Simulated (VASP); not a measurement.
# La2O3 (P-3m1) in VASP: a series of runs

The runs below take La2O3 through single point, relaxation of cell and atoms, with PBE.

Program: VASP 6.6.1. These are calculated values, not measurements. Logs are shortened: lines on timing, memory, paths and dates and some standing lists are left out, and cuts for length are marked.

## 1. The cell of the first run

Symmetry: P-3m1, No. 164, trigonal system. Conventional cell: a = 3.941 Å, b = 3.941 Å, c = 6.188 Å, α = 90.00°, β = 90.00°, γ = 120.00°. La (site symmetry 3m) has 7 O at 2.37 to 2.74 Å within 3.1 Å. O (site symmetry 3m) has 4 La at 2.37 to 2.46 Å and 6 O at 2.90 to 3.16 Å within 3.2 Å. Within 3.6 Å of O (site symmetry -3m) lie 6 La at 2.74 Å and 6 O at 3.16 Å.

## 2. Single point, PBE

Contents of INCAR:

```
SYSTEM = La2O3
PREC     = Accurate       ! precision mode
ENCUT    = 520            ! plane-wave cutoff, eV
EDIFF    = 1E-6           ! SCF threshold, eV
ISMEAR   = 0              ! smearing method
SIGMA    = 0.01           ! smearing width, eV
LREAL    = .FALSE.        ! projectors in reciprocal space
LASPH    = .TRUE.         ! aspherical terms in the spheres
NELM     = 80             ! most SCF steps
ALGO     = Normal         ! electronic algorithm
ISIF     = 2              ! what is computed and relaxed
LWAVE    = .FALSE.        ! write WAVECAR
LCHARG   = .FALSE.        ! write CHGCAR
GGA      = PE             ! functional
NBANDS   = 28             ! bands
```

Contents of KPOINTS:

```
regular mesh
0
G
  8 8 5
  0 0 0
```

Contents of POSCAR:

```
La2O3
1.0
    3.9405726867     -0.0000000289      0.0000000000
   -1.9702863183      3.4126360666      0.0000000000
    0.0000000000      0.0000000000      6.1878594180
La O
2 3
Direct
    0.6666666667      0.3333333333      0.7526292151
    0.3333333333      0.6666666667      0.2473707849
    0.6666666667      0.3333333333      0.3546877228
    0.3333333333      0.6666666667      0.6453122772
    0.0000000000      0.0000000000      0.0000000000
```

Potentials or basis: VASP PAW PBE potentials, release 64 (La, O).

On the command line:

```
> cat potpaw_PBE.64/La/POTCAR potpaw_PBE.64/O/POTCAR > POTCAR
> mpirun -np 1 vasp_std > vasp.out
```

OUTCAR:

```text
SYSTEM = La2O3
   PREC = Accurate
   ENCUT = 520
   EDIFF = 1E-6
   ISMEAR = 0
   LREAL = .FALSE.
   LASPH = .TRUE.
   NELM = 80
   ISIF = 2
   GGA = PE

 ion  position               nearest neighbor table
   1  0.667  0.333  0.753-   4 2.37   4 2.37   4 2.37   3 2.46   5 2.74   5 2.74   5 2.74
   2  0.333  0.667  0.247-   3 2.37   3 2.37   3 2.37   4 2.46   5 2.74   5 2.74   5 2.74
   3  0.667  0.333  0.355-   2 2.37   2 2.37   2 2.37   1 2.46
   4  0.333  0.667  0.645-   1 2.37   1 2.37   1 2.37   2 2.46
   5  0.000  0.000  0.000-   1 2.74   2 2.74   2 2.74   1 2.74   1 2.74   2 2.74

  LATTYP: Found a hexagonal cell.
 ALAT       =     3.9405726867
 C/A-ratio  =     1.5702944496

  Lattice vectors:

 A1 = (   3.9405726867,  -0.0000000289,   0.0000000000)
 A2 = (  -1.9702863183,   3.4126360666,   0.0000000000)
 A3 = (   0.0000000000,   0.0000000000,   6.1878594180)

Analysis of symmetry for initial positions (statically):
=====================================================================
 Subroutine PRICEL returns:
 Original cell was already a primitive cell.

 Routine SETGRP: Setting up the symmetry group for a
 hexagonal supercell.

 Subroutine GETGRP returns: Found 12 space group operations
 (whereof 12 operations were pure point group operations)
 out of a pool of 24 trial point group operations.

The static configuration has the point symmetry D_3d.

Analysis of symmetry for dynamics (positions and initial velocities):
=====================================================================
 Subroutine PRICEL returns:
 Original cell was already a primitive cell.

 Routine SETGRP: Setting up the symmetry group for a
 hexagonal supercell.

 Subroutine GETGRP returns: Found 12 space group operations
 (whereof 12 operations were pure point group operations)
 out of a pool of 24 trial point group operations.

The dynamic configuration has the point symmetry D_3d.

 Subroutine INISYM returns: Found 12 space group operations
 (whereof 12 operations are pure point group operations),
 and found     1 'primitive' translations

----------------------------------------------------------------------------------------

                                     Primitive cell

  volume of cell :      83.2127
[... 87 lines left out ...]
   ISTART =      0    job   : 0-new  1-cont  2-samecut
   ICHARG =      2    charge: 1-file 2-atom 10-const
   ISPIN  =      1    spin polarized calculation?
   LNONCOLLINEAR =      F non collinear calculations
   LSORBIT =      F    spin-orbit coupling
   LASPH  =      T    aspherical Exc in radial PAW
   ENCUT  =  520.0 eV  38.22 Ry    6.18 a.u.   7.33  7.33 11.51*2*pi/ulx,y,z
   NELM   =     80;   NELMIN=  2; NELMDL= -5     # of ELM steps
   EDIFF  = 0.1E-05   stopping-criterion for ELM
   LREAL  =      F    real-space projection
   EDIFFG = 0.1E-04   stopping-criterion for IOM
   NSW    =      0    number of steps for IOM
   IBRION =     -1    ionic relax: 0-MD 1-quasi-New 2-CG
   NFREE  =      0    steps in history (QN), initial steepest desc. (CG)
   ISIF   =      2    stress and relaxation
   ISYM   =      2    0-nonsym 1-usesym 2-fastsym
   POTIM  = 0.5000    time-step for ionic-motion
   TEBEG  =    0.0;   TEEND  =   0.0 temperature during run
   PSTRESS=    0.0 pullay stress
   NELECT =      40.0000    total number of electrons
   NUPDOWN=      -1.0000    fix difference up-down
   EMIN   =  10.00;   EMAX   =-10.00  energy-range for DOS
   EFERMI =   0.00;   METHOD = LEGACY
   ISMEAR =     0;   SIGMA  =   0.01  broadening in eV -4-tet -1-fermi 0-gaus
   EFERMI_NEDOS =   21; number of points for ismear=-14 and -15
   IALGO  =     38    algorithm
   IMIX   =      4    mixing-type and parameters
     AMIX     =   0.40;   BMIX     =  1.00
     AMIX_MAG =   1.60;   BMIX_MAG =  1.00
  volume/ion in A,a.u.               =      16.64       112.31
  Fermi-wavevector in a.u.,A,eV,Ry     =   1.282424  2.423430 22.376289  1.644611
  Thomas-Fermi vector in A             =   2.414736
   LORBIT       =      0    0 simple, 1 ext, 2 COOP (PROOUT), +10 PAW based schemes
   GGA     = PE    functional components
   LHFCALC =     F    Hartree Fock is set to
   AEXX    =    0.0000 exact exchange contribution
   IVDW    =     0    specifies the selected vdW correction
   LEPSILON=     F    determine dielectric tensor
   LRPA    =     F    only Hartree local field effects (RPA)
 non-spin polarized calculation
 Gauss-broadening in eV      SIGMA  =   0.01
  energy-cutoff  :      520.00
  volume of cell :       83.21
 maximum number of plane-waves:      2273
 NGX is ok and might be reduce to    30

 number of electron      39.9999988 magnetization

 Free energy of the ion-electron system (eV)
  ---------------------------------------------------
  ext. energy  EPLUGINS =         0.00000000
  ---------------------------------------------------
  free energy    TOTEN  =       -41.82512868 eV

  energy without entropy =      -41.82512868  energy(sigma->0) =      -41.82512868

 E-fermi :   5.8641     XC(G=0): -10.3852

 val. band max:        5.7693165459   @ k =   0.2500   0.2500   0.4000
 cond. band min:       9.6505729277   @ k =   0.5000   0.0000   0.0000
 fundamental gap:      3.8812563818
 Fermi energy:         5.8640873864

 k-point     1 :       0.0000    0.0000    0.0000
  band No.  band energies     occupation
      1     -24.0587      2.00000
      2     -23.8400      2.00000
      3     -11.0747      2.00000
      4      -9.8479      2.00000
      5      -9.3902      2.00000
      6      -7.5229      2.00000
[... 733 lines left out ...]
     27      11.1102      0.00000
     28      11.1778      0.00000

 [... further k-points ...]
[... 5 lines left out ...]
  --------------------------------------------------------------------------------------
  -------------------------------------------------------------------------------------
  Total       -0.1651990     -0.1651990     -0.1298313     -0.0000000      0.0000000      0.0000000
  in kB       -3.1807397     -3.1807397     -2.4997716     -0.0000000      0.0000000      0.0000000
  external PRESSURE =      -2.9537503 kB  Pullay stress =       0.0000000 kB

 VOLUME and BASIS-vectors are now :
 -----------------------------------------------------------------------------
  energy-cutoff  :      520.00
  volume of cell :       83.21
      direct lattice vectors                 reciprocal lattice vectors
     3.940572687 -0.000000029  0.000000000     0.253770222  0.146514303  0.000000000
    -1.970286318  3.412636067  0.000000000     0.000000002  0.293028610  0.000000000
     0.000000000  0.000000000  6.187859418     0.000000000  0.000000000  0.161606774

 POSITION                                       TOTAL-FORCE (eV/Angst)
 -----------------------------------------------------------------------------------
      1.97029      1.13755      4.65716        -0.000000      0.000000     -0.013627
      0.00000      2.27509      1.53070         0.000000     -0.000000      0.013627
      1.97029      1.13755      2.19476         0.000000      0.000000     -0.004233
      0.00000      2.27509      3.99310         0.000000     -0.000000      0.004233
      0.00000      0.00000      0.00000         0.000000     -0.000000      0.000000
 -----------------------------------------------------------------------------------
    total drift:                               -0.000000      0.000000     -0.000000

  FREE ENERGIE OF THE ION-ELECTRON SYSTEM (eV)
  ---------------------------------------------------
  free  energy   TOTEN  =       -41.8251286793 eV

  energy  without entropy=      -41.8251286793  energy(sigma->0) =      -41.82512868
```

It took 79 s on 1 thread of AMD EPYC 9R45 (Zen 5), shared host; peak memory 0.22 GiB.

What came out:

| Quantity | Value |
| --- | --- |
| Free energy | -41.8251 eV |
| Pressure | -0.3 GPa |
| Largest force | 0.014 eV/Å |
| Band gap on the k mesh | 3.88 eV (least direct gap 4.06 eV) |

Forces in eV/Å, atoms in the order of the input:
```
La   0.000  0.000 -0.014
La   0.000  0.000  0.014
O    0.000  0.000 -0.004
O    0.000  0.000  0.004
O    0.000  0.000  0.000
```

Levels at points of the mesh, in eV from the valence-band top:
| k point | band 16 | band 17 | band 18 | band 19 | band 20 | band 21 | band 22 | band 23 | band 24 | band 25 |
| --- | --- | --- | --- | --- | --- | --- | --- | --- | --- | --- |
| (0.00, 0.00, 0.00) | -2.04 | -1.58 | -0.31 | -0.31 | -0.05 | 4.29 | 4.65 | 4.65 | 5.10 | 5.33 |
| (0.50, 0.00, 0.00) | -0.71 | -0.68 | -0.61 | -0.37 | -0.25 | 3.88 | 4.71 | 5.13 | 5.19 | 5.24 |

Caveat: spin-orbit coupling is left out, which moves the levels of the heavy elements.

## 3. Relaxation of cell and atoms, PBE

This run uses another cell than the first one, of 16.36 Å³/atom.

Contents of INCAR:

```
SYSTEM = La2O3
PREC = Accurate
ENCUT = 600
EDIFF = 1E-6
ISMEAR = 0
SIGMA = 0.01
LREAL = .False.
LASPH = .True.
NELM = 100
ALGO = Normal
ISIF = 3
LWAVE = .False.
LCHARG = .False.
GGA = PE
IBRION = 2
NSW = 80
EDIFFG = -0.005
```

Contents of KPOINTS:

```
regular mesh
0
Gamma
  8 8 5
  0 0 0
```

Contents of POSCAR:

```
La2O3
1.0
    3.9307779000      0.0000000000      0.0000000000
   -1.9653889000      3.4041535000      0.0000000000
    0.0000000000      0.0000000000      6.1119535000
La O
2 3
Direct
    0.6666666700      0.3333333300      0.7537643200
    0.3333333300      0.6666666700      0.2462356800
    0.6666666700      0.3333333300      0.3541093500
    0.3333333300      0.6666666700      0.6458906500
    0.0000000000      0.0000000000      0.0000000000
```

Potentials or basis: VASP PAW PBE potentials, release 64 (La, O).

On the command line:

```
> cat potpaw_PBE.64/La/POTCAR potpaw_PBE.64/O/POTCAR > POTCAR
> mpirun -np 1 vasp_std > vasp.out
```

It took 7 min on 1 thread of AMD EPYC 9R45 (Zen 5), shared host; peak memory 0.26 GiB.

The run converged. Its results:

* Free energy: -41.8310 eV
* Relaxed volume: 16.59 Å³/atom
* Relaxed cell: a = 3.937 Å, b = 3.937 Å, c = 6.179 Å, α = 90.00°, β = 90.00°, γ = 120.00°
* Space group after relaxing (to 0.1 Å): P-3m1 (No. 164)
* Energy gained by relaxing: 1.1 meV/atom
* Ionic steps: 12
* Pressure after relaxing: 0.0 GPa
* Band gap on the k mesh: 3.89 eV (least direct gap 4.07 eV)

Step by step:
```tsv
step	energy change (eV)	largest force (eV/Å)	pressure (GPa)	volume (Å³)
1	0.0000	0.0121	1.46	81.78
2	-0.0011	0.1557	-1.29	83.56
3	-0.0043	0.0848	-0.04	82.73
4	-0.0052	0.0154	-0.03	82.83
5	-0.0054	0.0256	-0.03	82.88
6	-0.0054	0.0298	-0.01	82.90
7	-0.0056	0.0232	0.00	82.90
8	-0.0056	0.0174	0.03	82.90
9	-0.0056	0.0156	0.02	82.90
10	-0.0057	0.0104	-0.02	82.94
11	-0.0057	0.0103	-0.06	82.97
12	-0.0057	0.0019	-0.01	82.94
```

Final structure:
```
La O
1.0
     3.93676    0.00000    0.00000
    -1.96838    3.40934    0.00000
     0.00000    0.00000    6.17928
La O
2 3
Direct
  0.66667 0.33333 0.75270
  0.33333 0.66667 0.24730
  0.66667 0.33333 0.35466
  0.33333 0.66667 0.64534
  0.00000 0.00000 0.00000
```

Levels at points of the mesh, in eV from the valence-band top:
| k point | band 16 | band 17 | band 18 | band 19 | band 20 | band 21 | band 22 | band 23 | band 24 |
| --- | --- | --- | --- | --- | --- | --- | --- | --- | --- |
| (0.00, 0.00, 0.00) | -2.05 | -1.59 | -0.32 | -0.32 | -0.06 | 4.30 | 4.65 | 4.65 | 5.11 |
| (0.50, 0.00, 0.00) | -0.71 | -0.68 | -0.61 | -0.37 | -0.26 | 3.89 | 4.72 | 5.15 | 5.20 |

Caveat: spin-orbit coupling is left out, which moves the levels of the heavy elements. A k mesh can miss the band edges.
